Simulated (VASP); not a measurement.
# ZnO (P6_3mc) in VASP: single point with PBE

Aim: the single point of ZnO with PBE.

All numbers are computed with VASP 6.6.1; they aren't measurements. Logs are shortened: lines on timing, memory, paths and dates and some standing lists are left out, and cuts for length are marked.

### 1 The cell of the first run

It takes space group P6_3mc (No. 186, hexagonal). Conventional cell: a = 3.280 Å, b = 3.280 Å, c = 5.294 Å, α = 90.00°, β = 90.00°, γ = 120.00°. Within 2.6 Å of Zn (site symmetry 3m) lie 4 O at 2.00 to 2.01 Å. O (site symmetry 3m) has 4 Zn at 2.00 to 2.01 Å within 2.6 Å.

### 2 Single point, PBE

INCAR reads:

```
SYSTEM = ZnO
PREC     = Accurate       ! precision mode
ENCUT    = 600            ! plane-wave cutoff, eV
EDIFF    = 1E-6           ! SCF threshold, eV
ISMEAR   = -1             ! smearing method
SIGMA    = 0.01           ! smearing width, eV
LREAL    = .FALSE.        ! projectors in reciprocal space
LASPH    = .TRUE.         ! aspherical terms in the spheres
NELM     = 120            ! most SCF steps
ALGO     = Normal         ! electronic algorithm
ISIF     = 2              ! what is computed and relaxed
LWAVE    = .FALSE.        ! write WAVECAR
LCHARG   = .FALSE.        ! write CHGCAR
GGA      = PE             ! functional
NBANDS   = 66             ! bands
GGA_COMPAT= .FALSE.
```

KPOINTS reads:

```
Automatic mesh
0
G
  2 2 2
  0 0 0
```

POSCAR reads:

```
ZnO
1.0
    4.9198724887      2.8404897057      0.0000000000
   -4.9198724887      2.8404897057      0.0000000000
    0.0000000000      0.0000000000      5.2940484800
Zn O
6 6
Direct
    0.0000000000      0.3333333333      0.5006132100
    0.3333333333      0.0000000000      0.5006132100
    0.6666666667      0.6666666667      0.5006132100
    0.0000000000      0.6666666667      0.0006132100
    0.3333333333      0.3333333333      0.0006132100
    0.6666666667      0.0000000000      0.0006132100
    0.0000000000      0.3333333333      0.8796967900
    0.3333333333      0.0000000000      0.8796967900
    0.6666666667      0.6666666667      0.8796967900
    0.0000000000      0.6666666667      0.3796967900
    0.3333333333      0.3333333333      0.3796967900
    0.6666666667      0.0000000000      0.3796967900
```

Potentials or basis: VASP PAW PBE potentials, release 64 (Zn, O).

Command:

```console
cat potpaw_PBE.64/Zn/POTCAR potpaw_PBE.64/O/POTCAR > POTCAR
mpirun -np 1 vasp_std > vasp.out
```

OUTCAR:

```text
SYSTEM = ZnO
   PREC = Accurate
   ENCUT = 600
   EDIFF = 1E-6
   ISMEAR = -1
   LREAL = .FALSE.
   LASPH = .TRUE.
   NELM = 120
   ISIF = 2
   GGA = PE

 ion  position               nearest neighbor table
   1  0.000  0.333  0.501-  12 2.00  11 2.00  10 2.00   7 2.01
   2  0.333  0.000  0.501-  10 2.00  11 2.00  12 2.00   8 2.01
   3  0.667  0.667  0.501-  10 2.00  12 2.00  11 2.00   9 2.01
   4  0.000  0.667  0.001-   8 2.00   9 2.00   7 2.00  10 2.01
   5  0.333  0.333  0.001-   7 2.00   8 2.00   9 2.00  11 2.01
   6  0.667  0.000  0.001-   7 2.00   9 2.00   8 2.00  12 2.01
   7  0.000  0.333  0.880-   6 2.00   5 2.00   4 2.00   1 2.01
   8  0.333  0.000  0.880-   4 2.00   5 2.00   6 2.00   2 2.01
   9  0.667  0.667  0.880-   4 2.00   6 2.00   5 2.00   3 2.01
  10  0.000  0.667  0.380-   2 2.00   3 2.00   1 2.00   4 2.01
  11  0.333  0.333  0.380-   1 2.00   2 2.00   3 2.00   5 2.01
  12  0.667  0.000  0.380-   1 2.00   3 2.00   2 2.00   6 2.01
[... 7 lines left out ...]
 A1 = (   4.9198724887,   2.8404897057,   0.0000000000)
 A2 = (  -4.9198724887,   2.8404897057,   0.0000000000)
 A3 = (   0.0000000000,   0.0000000000,   5.2940484800)

Analysis of symmetry for initial positions (statically):
=====================================================================
 Subroutine PRICEL returns following result:

  LATTYP: Found a hexagonal cell.
 ALAT       =     3.2799149921
 C/A-ratio  =     1.6140810029

  Lattice vectors:

 A1 = (  -1.6399574966,  -2.8404897051,   0.0000000000)
 A2 = (   3.2799149926,  -0.0000000003,   0.0000000000)
 A3 = (   0.0000000000,   0.0000000000,   5.2940484800)

   3 primitive cells build up your supercell.

 Routine SETGRP: Setting up the symmetry group for a
 hexagonal supercell.

 Subroutine GETGRP returns: Found 12 space group operations
 (whereof  6 operations were pure point group operations)
 out of a pool of 24 trial point group operations.

The static configuration has the point symmetry C_3v.
 The point group associated with its full space group is C_6v.

Analysis of symmetry for dynamics (positions and initial velocities):
=====================================================================
 Subroutine PRICEL returns following result:

  LATTYP: Found a hexagonal cell.
[... 107 lines left out ...]
   NFREE  =      0    steps in history (QN), initial steepest desc. (CG)
   ISIF   =      2    stress and relaxation
   ISYM   =      2    0-nonsym 1-usesym 2-fastsym
   POTIM  = 0.5000    time-step for ionic-motion
   TEBEG  =    0.0;   TEEND  =   0.0 temperature during run
   PSTRESS=    0.0 pullay stress
   NELECT =     108.0000    total number of electrons
   NUPDOWN=      -1.0000    fix difference up-down
   EMIN   =  10.00;   EMAX   =-10.00  energy-range for DOS
   EFERMI =   0.00;   METHOD = LEGACY
   ISMEAR =    -1;   SIGMA  =   0.01  broadening in eV -4-tet -1-fermi 0-gaus
   EFERMI_NEDOS =   21; number of points for ismear=-14 and -15
   IALGO  =     38    algorithm
   IMIX   =      4    mixing-type and parameters
     AMIX     =   0.40;   BMIX     =  1.00
     AMIX_MAG =   1.60;   BMIX_MAG =  1.00
  volume/ion in A,a.u.               =      12.33        83.21
  Fermi-wavevector in a.u.,A,eV,Ry     =   1.473990  2.785436 29.560635  2.172645
  Thomas-Fermi vector in A             =   2.588816
   LORBIT       =      0    0 simple, 1 ext, 2 COOP (PROOUT), +10 PAW based schemes
   GGA     = PE    functional components
   LHFCALC =     F    Hartree Fock is set to
   AEXX    =    0.0000 exact exchange contribution
   IVDW    =     0    specifies the selected vdW correction
   LEPSILON=     F    determine dielectric tensor
   LRPA    =     F    only Hartree local field effects (RPA)
 non-spin polarized calculation
  energy-cutoff  :      600.00
  volume of cell :      147.97
 maximum number of plane-waves:      4941
 NGX is ok and might be reduce to    48

 number of electron     108.0000022 magnetization

 Free energy of the ion-electron system (eV)
  ---------------------------------------------------
  ext. energy  EPLUGINS =         0.00000000
  ---------------------------------------------------
  free energy    TOTEN  =       -53.49783213 eV

  energy without entropy =      -53.49783213  energy(sigma->0) =      -53.49783213

 E-fermi :   1.1501     XC(G=0): -10.7171

 val. band max:        0.9082202753   @ k =   0.0000   0.0000   0.0000
 cond. band min:       1.6271052431   @ k =   0.0000   0.0000   0.0000
 fundamental gap:      0.7188849678
 Fermi energy:         1.1501170382

 k-point     1 :       0.0000    0.0000    0.0000
  band No.  band energies     occupation
      1     -16.9051      2.00000
      2     -16.2372      2.00000
      3     -16.1156      2.00000
      4     -16.1156      2.00000
      5     -16.1156      2.00000
      6     -16.1156      2.00000
[... 265 lines left out ...]
     65      10.1026      0.00000
     66      10.1026      0.00000

------------------------ aborting loop because EDIFF is reached ----------------------------------------

  FORCE on cell =-STRESS in cart. coord.  units (eV):
  Direction    XX          YY          ZZ          XY          YZ          ZX
  --------------------------------------------------------------------------------------
  -------------------------------------------------------------------------------------
  Total        0.6440323      0.6440323      0.3816465      0.0000000      0.0000000      0.0000000
  in kB        6.9735395      6.9735395      4.1324435      0.0000000      0.0000000      0.0000000
  external PRESSURE =       6.0265075 kB  Pullay stress =       0.0000000 kB

 VOLUME and BASIS-vectors are now :
 -----------------------------------------------------------------------------
  energy-cutoff  :      600.00
  volume of cell :      147.97
      direct lattice vectors                 reciprocal lattice vectors
     4.919872489  2.840489706  0.000000000     0.101628650  0.176025986  0.000000000
    -4.919872489  2.840489706  0.000000000    -0.101628650  0.176025986  0.000000000
     0.000000000  0.000000000  5.294048480     0.000000000  0.000000000  0.188891357

 POSITION                                       TOTAL-FORCE (eV/Angst)
 -----------------------------------------------------------------------------------
     -1.63996      0.94683      2.65027        -0.000000     -0.000000     -0.004442
      1.63996      0.94683      2.65027        -0.000000      0.000000     -0.004442
      0.00000      3.78732      2.65027        -0.000000     -0.000000     -0.004442
     -3.27991      1.89366      0.00325         0.000000      0.000000     -0.004442
      0.00000      1.89366      0.00325         0.000000      0.000000     -0.004442
      3.27991      1.89366      0.00325        -0.000000      0.000000     -0.004442
     -1.63996      0.94683      4.65716         0.000000     -0.000000      0.004442
      1.63996      0.94683      4.65716        -0.000000      0.000000      0.004442
      0.00000      3.78732      4.65716         0.000000     -0.000000      0.004442
     -3.27991      1.89366      2.01013        -0.000000      0.000000      0.004442
      0.00000      1.89366      2.01013         0.000000     -0.000000      0.004442
      3.27991      1.89366      2.01013        -0.000000      0.000000      0.004442
 -----------------------------------------------------------------------------------
    total drift:                               -0.000000     -0.000003      0.000711

  FREE ENERGIE OF THE ION-ELECTRON SYSTEM (eV)
  ---------------------------------------------------
  free  energy   TOTEN  =       -53.4978321268 eV

  energy  without entropy=      -53.4978321268  energy(sigma->0) =      -53.49783213
```

OSZICAR:

```text
N       E                     dE             d eps       ncg     rms          rms(c)
DAV:   1     0.134310315035E+04    0.13431E+04   -0.54830E+04   528   0.259E+03
DAV:   2     0.200099731368E+03   -0.11430E+04   -0.10817E+04   528   0.641E+02
DAV:   3    -0.438578852184E+02   -0.24396E+03   -0.23693E+03   584   0.245E+02
DAV:   4    -0.630151395003E+02   -0.19157E+02   -0.18969E+02   582   0.721E+01
DAV:   5    -0.632992074086E+02   -0.28407E+00   -0.28321E+00   596   0.905E+00    0.243E+01
DAV:   6    -0.529442544201E+02    0.10355E+02   -0.33784E+01   866   0.733E+01    0.146E+01
DAV:   7    -0.536263474793E+02   -0.68209E+00   -0.95597E+00   556   0.200E+01    0.895E+00
DAV:   8    -0.537396291401E+02   -0.11328E+00   -0.30079E+00   742   0.109E+01    0.350E+00
DAV:   9    -0.534827268056E+02    0.25690E+00   -0.73954E-01   832   0.964E+00    0.712E-01
DAV:  10    -0.534981999634E+02   -0.15473E-01   -0.25120E-01   564   0.217E+00    0.310E-01
DAV:  11    -0.534976968966E+02    0.50307E-03   -0.63805E-03   578   0.426E-01    0.600E-02
DAV:  12    -0.534978005637E+02   -0.10367E-03   -0.42947E-04   702   0.289E-01    0.345E-02
DAV:  13    -0.534979036450E+02   -0.10308E-03   -0.18336E-04   772   0.144E-01    0.683E-02
DAV:  14    -0.534978345294E+02    0.69116E-04   -0.12633E-04   720   0.832E-02    0.206E-02
DAV:  15    -0.534978319660E+02    0.25635E-05   -0.59350E-05   560   0.378E-02    0.259E-03
DAV:  16    -0.534978321268E+02   -0.16086E-06   -0.12677E-06   336   0.614E-03
   1 F= -.53497832E+02 E0= -.53497832E+02  d E =-.393414E-11
```

stdout:

```text
POSCAR found type information on POSCAR ZnO
 POSCAR found :  2 types and      12 ions
 scaLAPACK will be used
 LDA part: xc-table for (Slater+PW92), standard interpolation
 POSCAR, INCAR and KPOINTS ok, starting setup
 FFT: planning ... GRIDC
 FFT: planning ... GRID_SOFT
 FFT: planning ... GRID
 WAVECAR not read
 entering main loop
```

Wall time 1.8 min (1 thread of Intel Xeon 8481C, shared host); peak memory 0.29 GiB.

What came out:

| Quantity | Value |
| --- | --- |
| Free energy | -53.4978 eV |
| Pressure | 0.6 GPa |
| Largest force | 0.004 eV/Å |
| Band gap on the k mesh | 0.72 eV |

Forces on the atoms (eV/Å):
```
Zn   0.000  0.000 -0.004
Zn   0.000  0.000 -0.004
Zn   0.000  0.000 -0.004
Zn   0.000  0.000 -0.004
Zn   0.000  0.000 -0.004
Zn   0.000  0.000 -0.004
O    0.000  0.000  0.004
O    0.000  0.000  0.004
O    0.000  0.000  0.004
O    0.000  0.000  0.004
O    0.000  0.000  0.004
O    0.000  0.000  0.004
```

Stress tensor (GPa, compression positive):
```
0.70 0.00 0.00
0.00 0.70 0.00
0.00 0.00 0.41
```

Caveat: the k points lie up to 0.64 Å⁻¹ apart; semilocal functionals underestimate gaps, and a narrow one can read as zero.
